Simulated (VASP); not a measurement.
# ScAlN2 (P3m1) in VASP: single point with PBE

Aim: the single point of ScAlN2 with PBE.

Everything below comes from runs of VASP 6.6.1. Logs are shortened: lines on timing, memory, paths and dates and some standing lists are left out, and cuts for length are marked.

## (1) The cell of the first run

Symmetry: P3m1, No. 156, trigonal system. Conventional cell: a = 3.178 Å, b = 3.178 Å, c = 5.247 Å, α = 90.00°, β = 90.00°, γ = 120.00°. Within 2.7 Å of Sc (site symmetry 3m) lie 6 N at 2.06 to 2.50 Å. Within 2.4 Å of Al (site symmetry 3m) lie 4 N at 1.83 to 1.99 Å. Within 2.4 Å of N (site symmetry 3m) lie 1 Al at 1.83 Å and 3 Sc at 2.06 Å. N (site symmetry 3m) has 3 Al at 1.99 Å and 3 Sc at 2.50 Å within 2.6 Å.

## (2) Single point, PBE

File INCAR:

```
SYSTEM = ScAlN2
  ALGO = Normal
  EDIFF = 1E-6
  ENCUT = 1330
  GGA = PE
  GGA_COMPAT = .False.
  ISIF = 2
  ISMEAR = 0
  LASPH = .True.
  LCHARG = .False.
  LREAL = .False.
  LWAVE = .False.
  NBANDS = 20
  NELM = 120
  PREC = Accurate
  SIGMA = 0.15
```

File KPOINTS:

```
k-points
0
Gamma
  5 5 3
  0 0 0
```

File POSCAR:

```
ScAlN2
1.0
    3.1783567808      0.0000000000      0.0000000000
   -1.5891783904      2.7525377144      0.0000000000
    0.0000000000      0.0000000000      5.2470573770
Sc Al N
1 1 2
Direct
    0.0000000000      0.0000000000      0.0559386589
    0.3333333333      0.6666666667      0.5851560160
    0.3333333333      0.6666666667      0.2359408893
    0.6666666667      0.3333333333      0.7329644358
```

Potentials or basis: VASP PAW PBE potentials, release 64 (Sc_sv, Al, N_h).

Command:

```console
$ cat potpaw_PBE.64/Sc_sv/POTCAR potpaw_PBE.64/Al/POTCAR potpaw_PBE.64/N_h/POTCAR > POTCAR
$ mpirun -np 1 vasp_std > vasp.out
```

OUTCAR:

```text
SYSTEM = ScAlN2
   EDIFF = 1E-6
   ENCUT = 1330
   GGA = PE
   ISIF = 2
   ISMEAR = 0
   LASPH = .True.
   LREAL = .False.
   NELM = 120
   PREC = Accurate

 ion  position               nearest neighbor table
   1  0.000  0.000  0.056-   3 2.06   3 2.06   3 2.06   2 3.08   2 3.08   2 3.08   2 3.33   2 3.33
                             2 3.33
   2  0.333  0.667  0.585-   3 1.83   4 1.99   4 1.99   4 1.99   1 3.08   1 3.08   1 3.08   1 3.33
                             1 3.33   1 3.33
   3  0.333  0.667  0.236-   2 1.83   1 2.06   1 2.06   1 2.06
   4  0.667  0.333  0.733-   2 1.99   2 1.99   2 1.99

  LATTYP: Found a hexagonal cell.
 ALAT       =     3.1783567808
 C/A-ratio  =     1.6508711069

  Lattice vectors:

 A1 = (   3.1783567808,   0.0000000000,   0.0000000000)
 A2 = (  -1.5891783904,   2.7525377144,   0.0000000000)
 A3 = (   0.0000000000,   0.0000000000,   5.2470573770)

Analysis of symmetry for initial positions (statically):
=====================================================================
 Subroutine PRICEL returns:
 Original cell was already a primitive cell.

 Routine SETGRP: Setting up the symmetry group for a
 hexagonal supercell.

 Subroutine GETGRP returns: Found  6 space group operations
 (whereof  6 operations were pure point group operations)
 out of a pool of 24 trial point group operations.

The static configuration has the point symmetry C_3v.

Analysis of symmetry for dynamics (positions and initial velocities):
=====================================================================
 Subroutine PRICEL returns:
 Original cell was already a primitive cell.

 Routine SETGRP: Setting up the symmetry group for a
 hexagonal supercell.

 Subroutine GETGRP returns: Found  6 space group operations
 (whereof  6 operations were pure point group operations)
 out of a pool of 24 trial point group operations.

The dynamic configuration has the point symmetry C_3v.

 Subroutine INISYM returns: Found  6 space group operations
 (whereof  6 operations are pure point group operations),
 and found     1 'primitive' translations

----------------------------------------------------------------------------------------

                                     Primitive cell

  volume of cell :      45.9041

  direct lattice vectors                    reciprocal lattice vectors
     3.178356781  0.000000000  0.000000000     0.314627988  0.181650554  0.000000000
    -1.589178390  2.752537714  0.000000000     0.000000000  0.363301107  0.000000000
     0.000000000  0.000000000  5.247057377     0.000000000  0.000000000  0.190583012

  length of vectors
     3.178356781  3.178356781  5.247057377     0.363301107  0.363301107  0.190583012

  position of ions in fractional coordinates (direct lattice)
     0.000000000  0.000000000  0.055938659
     0.333333333  0.666666667  0.585156016
     0.333333333  0.666666667  0.235940889
     0.666666667  0.333333333  0.732964436

  ion indices of the primitive-cell ions
   primitive index   ion index
                 1           1
                 2           2
                 3           3
                 4           4

----------------------------------------------------------------------------------------

 KPOINTS: k-points

Automatic generation of k-mesh.
 Grid dimensions read from file:
 generate k-points for:    5    5    3

 Generating k-lattice:

  Cartesian coordinates                     Fractional coordinates (reciprocal lattice)
     0.062925598  0.036330111  0.000000000     0.200000000 -0.000000000  0.000000000
     0.000000000  0.072660221  0.000000000     0.000000000  0.200000000  0.000000000
     0.000000000  0.000000000  0.063527671     0.000000000  0.000000000  0.333333333

  Length of vectors
     0.072660221  0.072660221  0.063527671

  Shift w.r.t. Gamma in fractional coordinates (k-lattice)
     0.000000000  0.000000000  0.000000000

 Subroutine IBZKPT returns following result:
 ===========================================

 Found     12 irreducible k-points:

 Following reciprocal coordinates:
            Coordinates               Weight
  0.000000  0.000000  0.000000      1.000000
  0.200000  0.000000  0.000000      6.000000
  0.400000  0.000000  0.000000      6.000000
  0.200000  0.200000  0.000000      6.000000
  0.400000  0.200000  0.000000      6.000000
  0.000000  0.000000  0.333333      2.000000
  0.200000  0.000000  0.333333      6.000000
  0.000000  0.200000  0.333333      6.000000
  0.400000  0.000000  0.333333      6.000000
  0.000000  0.400000  0.333333      6.000000
  0.200000  0.200000  0.333333     12.000000
  0.400000  0.200000  0.333333     12.000000
   k-points           NKPTS =     12   k-points in BZ     NKDIM =     12   number of bands    NBANDS=     20
   number of dos      NEDOS =    301   number of ions     NIONS =      4
   total plane-waves  NPLWV = 102400
   dimension x,y,z NGX =    40 NGY =   40 NGZ =   64
   dimension x,y,z NGXF=    80 NGYF=   80 NGZF=  128
   ions per type =               1   1   2
   NGX,Y,Z   is equivalent  to a cutoff of  20.92, 20.92, 20.28 a.u.
   NGXF,Y,Z  is equivalent  to a cutoff of  41.84, 41.84, 40.56 a.u.
 SYSTEM =  ScAlN2
   PREC   = accura    normal or accurate (medium, high low for compatibility)
   ISTART =      0    job   : 0-new  1-cont  2-samecut
   ICHARG =      2    charge: 1-file 2-atom 10-const
   ISPIN  =      1    spin polarized calculation?
   LNONCOLLINEAR =      F non collinear calculations
   LSORBIT =      F    spin-orbit coupling
   LASPH  =      T    aspherical Exc in radial PAW
   ENCUT  = 1330.0 eV  97.75 Ry    9.89 a.u.   9.45  9.45 15.60*2*pi/ulx,y,z
   NELM   =    120;   NELMIN=  2; NELMDL= -5     # of ELM steps
   EDIFF  = 0.1E-05   stopping-criterion for ELM
   LREAL  =      F    real-space projection
   EDIFFG = 0.1E-04   stopping-criterion for IOM
   NSW    =      0    number of steps for IOM
   IBRION =     -1    ionic relax: 0-MD 1-quasi-New 2-CG
   NFREE  =      0    steps in history (QN), initial steepest desc. (CG)
   ISIF   =      2    stress and relaxation
   ISYM   =      2    0-nonsym 1-usesym 2-fastsym
   POTIM  = 0.5000    time-step for ionic-motion
   TEBEG  =    0.0;   TEEND  =   0.0 temperature during run
   PSTRESS=    0.0 pullay stress
   NELECT =      24.0000    total number of electrons
   NUPDOWN=      -1.0000    fix difference up-down
   EMIN   =  10.00;   EMAX   =-10.00  energy-range for DOS
   EFERMI =   0.00;   METHOD = LEGACY
   ISMEAR =     0;   SIGMA  =   0.15  broadening in eV -4-tet -1-fermi 0-gaus
   EFERMI_NEDOS =   21; number of points for ismear=-14 and -15
   IALGO  =     38    algorithm
   IMIX   =      4    mixing-type and parameters
     AMIX     =   0.40;   BMIX     =  1.00
     AMIX_MAG =   1.60;   BMIX_MAG =  1.00
  volume/ion in A,a.u.               =      11.48        77.44
  Fermi-wavevector in a.u.,A,eV,Ry     =   1.318848  2.492261 23.665421  1.739359
  Thomas-Fermi vector in A             =   2.448788
   LORBIT       =      0    0 simple, 1 ext, 2 COOP (PROOUT), +10 PAW based schemes
   GGA     = PE    functional components
   LHFCALC =     F    Hartree Fock is set to
   AEXX    =    0.0000 exact exchange contribution
   IVDW    =     0    specifies the selected vdW correction
   LEPSILON=     F    determine dielectric tensor
   LRPA    =     F    only Hartree local field effects (RPA)
 non-spin polarized calculation
 Gauss-broadening in eV      SIGMA  =   0.15
  energy-cutoff  :     1330.00
  volume of cell :       45.90
 maximum number of plane-waves:      5107
 NGX is ok and might be reduce to    40
   NGX = 19   NGY = 19   NGZ = 31

 number of electron      24.0000000 magnetization

 Free energy of the ion-electron system (eV)
  ---------------------------------------------------
  ext. energy  EPLUGINS =         0.00000000
  ---------------------------------------------------
  free energy    TOTEN  =       -32.48835289 eV

  energy without entropy =      -32.48835289  energy(sigma->0) =      -32.48835289

 E-fermi :   5.9291     XC(G=0): -11.1840

 val. band max:        5.2472337696   @ k =   0.0000   0.0000   0.0000
 cond. band min:       8.2717477923   @ k =   0.4000   0.0000   0.0000
 fundamental gap:      3.0245140227
 Fermi energy:         5.9291470308

 k-point     1 :       0.0000    0.0000    0.0000
  band No.  band energies     occupation
      1     -41.8904      2.00000
      2     -20.7015      2.00000
      3     -20.3226      2.00000
      4     -20.3226      2.00000
      5      -8.9864      2.00000
      6      -6.5771      2.00000
[... 12 lines left out ...]
     19      12.9329      0.00000
     20      16.3985      0.00000

 k-point     2 :       0.2000    0.0000    0.0000
  band No.  band energies     occupation
      1     -41.8675      2.00000
      2     -20.6657      2.00000
      3     -20.5129      2.00000
      4     -20.3620      2.00000
      5      -8.5163      2.00000
      6      -6.4980      2.00000
[... 12 lines left out ...]
     19      13.7630      0.00000
     20      15.3644      0.00000

 k-point     3 :       0.4000    0.0000    0.0000
  band No.  band energies     occupation
      1     -41.8301      2.00000
      2     -20.8231      2.00000
      3     -20.5896      2.00000
      4     -20.4250      2.00000
      5      -7.5852      2.00000
      6      -6.4037      2.00000
[... 12 lines left out ...]
     19      13.4957      0.00000
     20      15.8275      0.00000

 k-point     4 :       0.2000    0.2000    0.0000
  band No.  band energies     occupation
      1     -41.8373      2.00000
      2     -20.7224      2.00000
      3     -20.5996      2.00000
      4     -20.4634      2.00000
      5      -7.8005      2.00000
      6      -6.3999      2.00000
[... 153 lines left out ...]
 k-point    11 :       0.2000    0.2000    0.3333
  band No.  band energies     occupation
      1     -41.8373      2.00000
      2     -20.7220      2.00000
      3     -20.6013      2.00000
      4     -20.4633      2.00000
      5      -7.7612      2.00000
      6      -6.4394      2.00000
[... 12 lines left out ...]
     19      14.2484      0.00000
     20      15.2422      0.00000

 k-point    12 :       0.4000    0.2000    0.3333
  band No.  band energies     occupation
      1     -41.8185      2.00000
      2     -20.8093      2.00000
      3     -20.5727      2.00000
      4     -20.5513      2.00000
      5      -7.3085      2.00000
      6      -6.2861      2.00000
[... 12 lines left out ...]
     19      14.7164      0.00000
     20      15.5602      0.00000

------------------------ aborting loop because EDIFF is reached ----------------------------------------

  FORCE on cell =-STRESS in cart. coord.  units (eV):
  Direction    XX          YY          ZZ          XY          YZ          ZX
  --------------------------------------------------------------------------------------
  -------------------------------------------------------------------------------------
  Total        0.0780416      0.0780416      0.1494996      0.0000000     -0.0000000      0.0000000
  in kB        2.7238629      2.7238629      5.2179362      0.0000000     -0.0000000      0.0000000
  external PRESSURE =       3.5552207 kB  Pullay stress =       0.0000000 kB

 VOLUME and BASIS-vectors are now :
 -----------------------------------------------------------------------------
  energy-cutoff  :     1330.00
  volume of cell :       45.90
      direct lattice vectors                 reciprocal lattice vectors
     3.178356781  0.000000000  0.000000000     0.314627988  0.181650554  0.000000000
    -1.589178390  2.752537714  0.000000000     0.000000000  0.363301107  0.000000000
     0.000000000  0.000000000  5.247057377     0.000000000  0.000000000  0.190583012

 POSITION                                       TOTAL-FORCE (eV/Angst)
 -----------------------------------------------------------------------------------
      0.00000      0.00000      0.29351        -0.000000      0.000000     -0.100312
     -0.00000      1.83503      3.07035        -0.000000      0.000000      0.014641
     -0.00000      1.83503      1.23800        -0.000000      0.000000      0.133418
      1.58918      0.91751      3.84591         0.000000     -0.000000     -0.047748
 -----------------------------------------------------------------------------------
    total drift:                               -0.000000      0.000000     -0.001544

  FREE ENERGIE OF THE ION-ELECTRON SYSTEM (eV)
  ---------------------------------------------------
  free  energy   TOTEN  =       -32.4883528935 eV

  energy  without entropy=      -32.4883528935  energy(sigma->0) =      -32.48835289
```

Wall time 52 s (1 thread of Intel Xeon Platinum 8175M at 2.50GHz (Skylake/Cascade Lake), shared host); peak memory 0.33 GiB.

Results:

```yaml
Free_energy: -32.4884 eV
Pressure: 0.4 GPa
Largest_force: 0.133 eV/Å
Band_gap_on_the_k_mesh: 3.02 eV (least direct gap 3.40 eV)
```

Forces on the atoms (eV/Å):
```
Sc   0.000  0.000 -0.100
Al   0.000  0.000  0.015
N    0.000  0.000  0.133
N    0.000  0.000 -0.048
```

Levels at points of the mesh, in eV from the valence-band top:
| k point | band 10 | band 11 | band 12 | band 13 | band 14 | band 15 |
| --- | --- | --- | --- | --- | --- | --- |
| (0.00, 0.00, 0.00) | -0.17 | 0.00 | 0.00 | 3.94 | 4.70 | 4.70 |

Caveat: the k points lie up to 0.46 Å⁻¹ apart. A k mesh can miss the band edges.
